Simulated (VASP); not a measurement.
# SnH2 (P4/mmm) in VASP: further runs

The runs below take SnH2 through single point, relaxation of cell and atoms, with PBE.

Program: VASP 6.6.1. These are calculated values, not measurements. Logs are shortened: lines on timing, memory, paths and dates and some standing lists are left out, and cuts for length are marked.

### 1 The cell of the first run

It takes space group P4/mmm (No. 123, tetragonal). The conventional cell has a = 3.275 Å, b = 3.275 Å, c = 3.338 Å, α = 90.00°, β = 90.00°, γ = 90.00°. Within 3.1 Å of Sn (site symmetry 4/mmm) lie 8 H at 2.34 Å. Within 3.1 Å of H (site symmetry mmm) lie 4 H at 2.32 Å and 4 Sn at 2.34 Å.

The cell was generated, and may not be a known phase.

### 2 Single point, PBE

INCAR

```
SYSTEM = SnH2
ALGO = Normal
EDIFF = 1E-6
ENCUT = 500
GGA = PE
GGA_COMPAT = .FALSE.
ISIF = 2
ISMEAR = 0
LASPH = .TRUE.
LCHARG = .FALSE.
LREAL = .FALSE.
LWAVE = .FALSE.
NBANDS = 15
NELM = 120
PREC = Accurate
SIGMA = 0.1
```

KPOINTS

```
k-points
0
G
  6 6 4
  0 0 0
```

POSCAR

```
SnH2
1.0
    3.2745963896      0.0000000000      0.0000000000
    0.0000000000      3.2745963896      0.0000000000
    0.0000000000      0.0000000000      3.3376275678
Sn H
1 2
Direct
    0.5000000000      0.5000000000      0.5000000000
    0.0000000000      0.5000000000      0.0000000000
    0.5000000000      0.0000000000      0.0000000000
```

Potentials or basis: VASP PAW PBE potentials, release 64 (Sn_d, H).

Launch:

```bash
$ cat potpaw_PBE.64/Sn_d/POTCAR potpaw_PBE.64/H/POTCAR > POTCAR
$ mpirun -np 1 vasp_std > vasp.out
```

OUTCAR:

```text
SYSTEM = SnH2
   EDIFF = 1E-6
   ENCUT = 500
   GGA = PE
   ISIF = 2
   ISMEAR = 0
   LASPH = .TRUE.
   LREAL = .FALSE.
   NELM = 120
   PREC = Accurate

 ion  position               nearest neighbor table
   1  0.500  0.500  0.500-
   2  0.000  0.500  0.000-
   3  0.500  0.000  0.000-

  LATTYP: Found a simple tetragonal cell.
 ALAT       =     3.2745963896
 C/A-ratio  =     1.0192485335

  Lattice vectors:

 A1 = (   3.2745963896,   0.0000000000,   0.0000000000)
 A2 = (   0.0000000000,   3.2745963896,   0.0000000000)
 A3 = (   0.0000000000,   0.0000000000,   3.3376275678)

Analysis of symmetry for initial positions (statically):
=====================================================================
 Subroutine PRICEL returns:
 Original cell was already a primitive cell.

 Routine SETGRP: Setting up the symmetry group for a
 simple tetragonal supercell.

 Subroutine GETGRP returns: Found 16 space group operations
 (whereof 16 operations were pure point group operations)
 out of a pool of 16 trial point group operations.

The static configuration has the point symmetry D_4h.

Analysis of symmetry for dynamics (positions and initial velocities):
=====================================================================
 Subroutine PRICEL returns:
 Original cell was already a primitive cell.

 Routine SETGRP: Setting up the symmetry group for a
 simple tetragonal supercell.

 Subroutine GETGRP returns: Found 16 space group operations
 (whereof 16 operations were pure point group operations)
 out of a pool of 16 trial point group operations.

The dynamic configuration has the point symmetry D_4h.

 Subroutine INISYM returns: Found 16 space group operations
 (whereof 16 operations are pure point group operations),
 and found     1 'primitive' translations

----------------------------------------------------------------------------------------

                                     Primitive cell

  volume of cell :      35.7893

  direct lattice vectors                    reciprocal lattice vectors
     3.274596390  0.000000000  0.000000000     0.305381147  0.000000000  0.000000000
     0.000000000  3.274596390  0.000000000     0.000000000  0.305381147  0.000000000
     0.000000000  0.000000000  3.337627568     0.000000000  0.000000000  0.299614016

  length of vectors
     3.274596390  3.274596390  3.337627568     0.305381147  0.305381147  0.299614016

  position of ions in fractional coordinates (direct lattice)
     0.500000000  0.500000000  0.500000000
     0.000000000  0.500000000  0.000000000
     0.500000000  0.000000000  0.000000000

  ion indices of the primitive-cell ions
   primitive index   ion index
                 1           1
                 2           2
                 3           3

----------------------------------------------------------------------------------------

 KPOINTS: k-points

Automatic generation of k-mesh.
 Grid dimensions read from file:
 generate k-points for:    6    6    4

 Generating k-lattice:

  Cartesian coordinates                     Fractional coordinates (reciprocal lattice)
     0.050896858  0.000000000  0.000000000     0.166666667  0.000000000  0.000000000
     0.000000000  0.050896858  0.000000000     0.000000000  0.166666667  0.000000000
     0.000000000  0.000000000  0.074903504     0.000000000  0.000000000  0.250000000

  Length of vectors
     0.050896858  0.050896858  0.074903504

  Shift w.r.t. Gamma in fractional coordinates (k-lattice)
     0.000000000  0.000000000  0.000000000

 Subroutine IBZKPT returns following result:
 ===========================================

 Found     30 irreducible k-points:

 Following reciprocal coordinates:
            Coordinates               Weight
  0.000000  0.000000  0.000000      1.000000
  0.166667  0.000000  0.000000      4.000000
  0.333333  0.000000  0.000000      4.000000
  0.500000  0.000000  0.000000      2.000000
  0.166667  0.166667  0.000000      4.000000
  0.333333  0.166667  0.000000      8.000000
[... 16 lines left out ...]
  0.333333  0.000000  0.500000      4.000000
  0.500000  0.000000  0.500000      2.000000
 [... further k-points ...]
   k-points           NKPTS =     30   k-points in BZ     NKDIM =     30   number of bands    NBANDS=     15
   number of dos      NEDOS =    301   number of ions     NIONS =      3
   total plane-waves  NPLWV =  13824
   dimension x,y,z NGX =    24 NGY =   24 NGZ =   24
   dimension x,y,z NGXF=    48 NGYF=   48 NGZF=   48
   ions per type =               1   2
   NGX,Y,Z   is equivalent  to a cutoff of  12.18, 12.18, 11.95 a.u.
   NGXF,Y,Z  is equivalent  to a cutoff of  24.37, 24.37, 23.91 a.u.
 SYSTEM =  SnH2
   PREC   = accura    normal or accurate (medium, high low for compatibility)
   ISTART =      0    job   : 0-new  1-cont  2-samecut
   ICHARG =      2    charge: 1-file 2-atom 10-const
   ISPIN  =      1    spin polarized calculation?
   LNONCOLLINEAR =      F non collinear calculations
   LSORBIT =      F    spin-orbit coupling
   LASPH  =      T    aspherical Exc in radial PAW
   ENCUT  =  500.0 eV  36.75 Ry    6.06 a.u.   5.97  5.97  6.09*2*pi/ulx,y,z
   NELM   =    120;   NELMIN=  2; NELMDL= -5     # of ELM steps
   EDIFF  = 0.1E-05   stopping-criterion for ELM
   LREAL  =      F    real-space projection
   EDIFFG = 0.1E-04   stopping-criterion for IOM
   NSW    =      0    number of steps for IOM
   IBRION =     -1    ionic relax: 0-MD 1-quasi-New 2-CG
   NFREE  =      0    steps in history (QN), initial steepest desc. (CG)
   ISIF   =      2    stress and relaxation
   ISYM   =      2    0-nonsym 1-usesym 2-fastsym
   POTIM  = 0.5000    time-step for ionic-motion
   TEBEG  =    0.0;   TEEND  =   0.0 temperature during run
   PSTRESS=    0.0 pullay stress
   NELECT =      16.0000    total number of electrons
   NUPDOWN=      -1.0000    fix difference up-down
   EMIN   =  10.00;   EMAX   =-10.00  energy-range for DOS
   EFERMI =   0.00;   METHOD = LEGACY
   ISMEAR =     0;   SIGMA  =   0.10  broadening in eV -4-tet -1-fermi 0-gaus
   EFERMI_NEDOS =   21; number of points for ismear=-14 and -15
   IALGO  =     38    algorithm
   IMIX   =      4    mixing-type and parameters
     AMIX     =   0.40;   BMIX     =  1.00
     AMIX_MAG =   1.60;   BMIX_MAG =  1.00
  volume/ion in A,a.u.               =      11.93        80.51
  Fermi-wavevector in a.u.,A,eV,Ry     =   1.251787  2.365534 21.319922  1.566970
  Thomas-Fermi vector in A             =   2.385718
   LORBIT       =      0    0 simple, 1 ext, 2 COOP (PROOUT), +10 PAW based schemes
   GGA     = PE    functional components
   LHFCALC =     F    Hartree Fock is set to
   AEXX    =    0.0000 exact exchange contribution
   IVDW    =     0    specifies the selected vdW correction
   LEPSILON=     F    determine dielectric tensor
   LRPA    =     F    only Hartree local field effects (RPA)
 non-spin polarized calculation
 Gauss-broadening in eV      SIGMA  =   0.10
  energy-cutoff  :      500.00
  volume of cell :       35.79
 maximum number of plane-waves:       928
 NGX is ok and might be reduce to    24

 number of electron      15.9999992 magnetization

 Free energy of the ion-electron system (eV)
  ---------------------------------------------------
  ext. energy  EPLUGINS =         0.00000000
  ---------------------------------------------------
  free energy    TOTEN  =        -8.82976664 eV

  energy without entropy =       -8.82659661  energy(sigma->0) =       -8.82818163

 E-fermi :   6.0422     XC(G=0): -10.0014

 val. band max:        6.0052172436   @ k =   0.3333   0.3333   0.2500
 cond. band min:       6.0582198599   @ k =   0.0000   0.0000   0.0000
 fundamental gap:      0.0530026163
 Fermi energy:         6.0421823094

 k-point     1 :       0.0000    0.0000    0.0000
  band No.  band energies     occupation
      1     -15.6465      2.00000
      2     -15.6231      2.00000
      3     -15.4263      2.00000
      4     -15.4146      2.00000
      5     -15.4146      2.00000
      6      -5.4882      2.00000
      7       6.0582      0.82058
      8       7.8929      0.00000
      9       8.9494      0.00000
     10       9.5889      0.00000
     11       9.5889      0.00000
     12      13.6601      0.00000
     13      20.1199      0.00000
     14      21.8558      0.00000
     15      23.0496      0.00000

 k-point     2 :       0.1667    0.0000    0.0000
  band No.  band energies     occupation
      1     -15.6281      2.00000
      2     -15.5934      2.00000
      3     -15.4400      2.00000
      4     -15.4298      2.00000
      5     -15.4134      2.00000
      6      -5.1150      2.00000
      7       4.2476      2.00000
      8       7.9451      0.00000
      9       9.3311      0.00000
     10       9.8256      0.00000
     11       9.9548      0.00000
     12      15.7470      0.00000
     13      18.8585      0.00000
     14      19.8321      0.00000
     15      20.2996      0.00000

 k-point     3 :       0.3333    0.0000    0.0000
  band No.  band energies     occupation
      1     -15.6189      2.00000
      2     -15.5062      2.00000
      3     -15.4672      2.00000
      4     -15.4601      2.00000
      5     -15.4111      2.00000
      6      -4.0407      2.00000
      7       1.2855      2.00000
      8       8.4459      0.00000
      9      10.2593      0.00000
     10      10.3111      0.00000
     11      10.8882      0.00000
     12      15.5919      0.00000
     13      17.0293      0.00000
     14      17.5172      0.00000
     15      18.2520      0.00000

 k-point     4 :       0.5000    0.0000    0.0000
  band No.  band energies     occupation
      1     -15.6152      2.00000
      2     -15.4807      2.00000
      3     -15.4752      2.00000
      4     -15.4617      2.00000
      5     -15.4099      2.00000
      6      -2.9654      2.00000
      7      -0.5014      2.00000
      8       8.8243      0.00000
      9      10.4563      0.00000
     10      11.0276      0.00000
     11      11.5591      0.00000
     12      15.1145      0.00000
     13      15.6580      0.00000
     14      16.1413      0.00000
     15      16.8835      0.00000
[... 307 lines left out ...]
 k-point    22 :       0.1667    0.0000    0.5000
  band No.  band energies     occupation
      1     -15.5989      2.00000
      2     -15.4888      2.00000
      3     -15.4630      2.00000
      4     -15.4488      2.00000
      5     -15.4358      2.00000
      6      -1.5903      2.00000
      7      -1.5227      2.00000
      8       5.8455      1.99458
      9       8.9393      0.00000
     10      12.2857      0.00000
     11      12.6051      0.00000
     12      16.1773      0.00000
     13      16.2025      0.00000
     14      18.6094      0.00000
     15      20.0409      0.00000

 k-point    23 :       0.3333    0.0000    0.5000
  band No.  band energies     occupation
      1     -15.5561      2.00000
      2     -15.5364      2.00000
      3     -15.4622      2.00000
      4     -15.4599      2.00000
      5     -15.3934      2.00000
      6      -0.5345      2.00000
      7      -0.4745      2.00000
      8       4.0649      2.00000
      9       5.4432      2.00000
     10      12.0328      0.00000
     11      13.2217      0.00000
     12      17.1594      0.00000
     13      17.2569      0.00000
     14      18.2564      0.00000
     15      21.1420      0.00000

 k-point    24 :       0.5000    0.0000    0.5000
  band No.  band energies     occupation
      1     -15.5599      2.00000
      2     -15.5431      2.00000
      3     -15.4753      2.00000
      4     -15.4582      2.00000
      5     -15.3569      2.00000
      6       0.4692      2.00000
      7       0.5166      2.00000
      8       2.6982      2.00000
      9       3.5796      2.00000
     10      12.1396      0.00000
     11      13.8623      0.00000
     12      17.4451      0.00000
     13      18.4093      0.00000
     14      18.5629      0.00000
     15      19.1714      0.00000

 [... further k-points ...]
[... 5 lines left out ...]
  --------------------------------------------------------------------------------------
  -------------------------------------------------------------------------------------
  Total       -0.0043961     -0.0043961     -0.0480133      0.0000000      0.0000000     -0.0000000
  in kB       -0.1967992     -0.1967992     -2.1494052      0.0000000      0.0000000     -0.0000000
  external PRESSURE =      -0.8476679 kB  Pullay stress =       0.0000000 kB

 VOLUME and BASIS-vectors are now :
 -----------------------------------------------------------------------------
  energy-cutoff  :      500.00
  volume of cell :       35.79
      direct lattice vectors                 reciprocal lattice vectors
     3.274596390  0.000000000  0.000000000     0.305381147  0.000000000  0.000000000
     0.000000000  3.274596390  0.000000000     0.000000000  0.305381147  0.000000000
     0.000000000  0.000000000  3.337627568     0.000000000  0.000000000  0.299614016

 POSITION                                       TOTAL-FORCE (eV/Angst)
 -----------------------------------------------------------------------------------
      1.63730      1.63730      1.66881         0.000000      0.000000      0.000000
      0.00000      1.63730      0.00000         0.000000      0.000000      0.000000
      1.63730      0.00000      0.00000         0.000000      0.000000      0.000000
 -----------------------------------------------------------------------------------
    total drift:                                0.000000      0.000000     -0.000000

  FREE ENERGIE OF THE ION-ELECTRON SYSTEM (eV)
  ---------------------------------------------------
  free  energy   TOTEN  =        -8.8297666440 eV

  energy  without entropy=       -8.8265966097  energy(sigma->0) =       -8.82818163
```

Run time: 7.1 s. Hardware: 1 thread of Intel Xeon (Emerald Rapids), shared host; peak memory 0.14 GiB.

Results:

```
Free energy            : -8.8298 eV
Pressure               : -0.1 GPa
Band gap on the k mesh : zero (bands 8 and 9 overlap by 5.24 eV)
```

Stress tensor (GPa, compression positive):
```
-0.02  0.00  0.00
 0.00 -0.02  0.00
 0.00  0.00 -0.21
```

Levels at points of the mesh, in eV from the Fermi level:
| k point | band 5 | band 6 | band 7 | band 8 | band 9 | band 10 | band 11 | band 12 |
| --- | --- | --- | --- | --- | --- | --- | --- | --- |
| (0.00, 0.00, 0.00) | -21.46 | -11.53 | 0.02 | 1.85 | 2.91 | 3.55 | 3.55 | 7.62 |
| (0.50, 0.00, 0.00) | -21.45 | -9.01 | -6.54 | 2.78 | 4.41 | 4.99 | 5.52 | 9.07 |
| (0.50, 0.50, 0.00) | -21.39 | -5.53 | -5.32 | -5.32 | 2.06 | 6.04 | 6.04 | 7.35 |
| (0.00, 0.00, 0.50) | -21.46 | -8.00 | -7.94 | 0.48 | 5.87 | 5.87 | 8.36 | 8.89 |
| (0.50, 0.00, 0.50) | -21.40 | -5.57 | -5.53 | -3.34 | -2.46 | 6.10 | 7.82 | 11.40 |
| (0.50, 0.50, 0.50) | -21.39 | -2.81 | -2.43 | -2.43 | -0.98 | -0.73 | -0.73 | 5.12 |

Caveat: the k points lie up to 0.47 Å⁻¹ apart, too coarse for converged energies and pressures of a metal; spin-orbit coupling is left out, which moves the levels of the heavy elements.

[end of part 1 of 2]

The gap in the log of VASP goes by the Fermi energy; the results here count the filled bands.